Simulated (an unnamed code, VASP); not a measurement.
## Two plane-wave programs on ZrInF3

The input INCAR:

```
PREC     = Accurate       # precision mode
ENCUT    = 520            # plane-wave cutoff, eV
EDIFF    = 1E-6           # SCF threshold, eV
ISMEAR   = 0              # smearing method
SIGMA    = 0.1            # smearing width, eV
LREAL    = F              # projectors in reciprocal space
LASPH    = T              # aspherical terms in the spheres
NELM     = 150            # most SCF steps
ALGO     = Normal         # electronic algorithm
ISIF     = 2              # what is computed and relaxed
LWAVE    = F              # write WAVECAR
LCHARG   = F              # write CHGCAR
ISPIN    = 2              # spin polarisation
MAGMOM   = 1 0 0 0 0      # initial moments
LORBIT   = 11             # projections on sites
LMAXMIX  = 4              # l up to which the mixer works
GGA      = PE             # functional
NBANDS   = 35             # bands
```

KPOINTS

```
regular mesh
0
Gamma
  4 4 4
```

File POSCAR:

```
ZrInF3
1.0
    4.1148995003      0.0000000000      0.0000000000
    0.0000000000      4.1148995003      0.0000000000
    0.0000000000      0.0000000000      6.4594872580
Zr In F
1 1 3
Direct
    0.0000000000      0.0000000000      0.0035631735
    0.5000000000      0.5000000000      0.3353728713
    0.0000000000      0.5000000000      0.9467460343
    0.5000000000      0.0000000000      0.9467460343
    0.0000000000      0.0000000000      0.7012997867
```

Input for the unnamed code:

```yaml
crystal:
  lattice:
    - [4.1148995003, 0.0, 0.0]
    - [0.0, 4.1148995003, 0.0]
    - [0.0, 0.0, 6.459487258]
  atoms:
    - { symbol: Zr, position: [0.0, 0.0, 0.0035631735], spin: 1.0 }
    - { symbol: In, position: [0.5, 0.5, 0.3353728713] }
    - { symbol: F, position: [0.0, 0.5, 0.9467460343] }
    - { symbol: F, position: [0.5, 0.0, 0.9467460343] }
    - { symbol: F, position: [0.0, 0.0, 0.7012997867] }
basis:
  ecutwfc: 420
kpoints:
  mp_grid: { grid: [4, 4, 4] }
hamiltonian:
  xc: pbe
scf:
  occupations: { method: gaussian, width: 0.1 }
  lower_state_search: "off"
output:
  forces: true
  stress: true
  eigenvalues: true
  populations: true
magnetization:
  spin_polarized: true
```

Alike in both runs: task single point; functional PBE; k mesh 4 × 4 × 4; occupations gaussian, width 0.1 eV; collinear spin.

|  | VASP | unnamed code |
| --- | --- | --- |
| version | VASP 6.6.1 | unnamed code |
| potentials or method | VASP PAW PBE potentials, release 64 (Zr_sv, In_d, F) | scalar-relativistic, plane waves, PAW |
| plane-wave cutoff (eV) | 520 | 420 |
| valence electrons in the cell | 46 | 46 |

|  | VASP | unnamed code | unnamed code less VASP |
| --- | --- | --- | --- |
| gap on the k mesh at the Fermi level (eV) | none | none | - |
| pressure (GPa) | 0.1 | 0.0 | -0.07 |
| traceless stress, the component that is largest in VASP (GPa) | 0.23 | 0.14 | -0.090 |
| rms of the force components (eV/Å) | 0.041 | 0.007 | -0.0339 |
| net moment per atom (μB) | 0.00 | 0.00 | -0.001 |

Atom by atom the forces differ by 0.048 eV/Å (rms over components). A gap of «none» marks a metal or a gap that the smearing closes. The functional is the same, so the differences come from potentials, cutoffs and numerics. The unnamed code's warnings: seeded moment not kept.

The k mesh is coarse, so the values compare programs but aren't converged.

How long it took:

|  | unnamed code | VASP |
| --- | --- | --- |
| wall time | 55 s | not given |
| run on | 1 thread | 1 core |
| processor | Arm Neoverse N1 | Intel Xeon Platinum 8488C (Sapphire Rapids) |
| launch command | `dft run input.yaml --threads 1 --pin off --max-ram 2560MiB --backend cpu --events-out ev --progress --plain --runs-dir out` | `mpirun -np 1 vasp_std > vasp.out` |

Each time is that of a single run on a host shared with other jobs, which can slow it. A time includes anything else that the run computed. The unnamed code was a development build. These times show the scale of the cost.
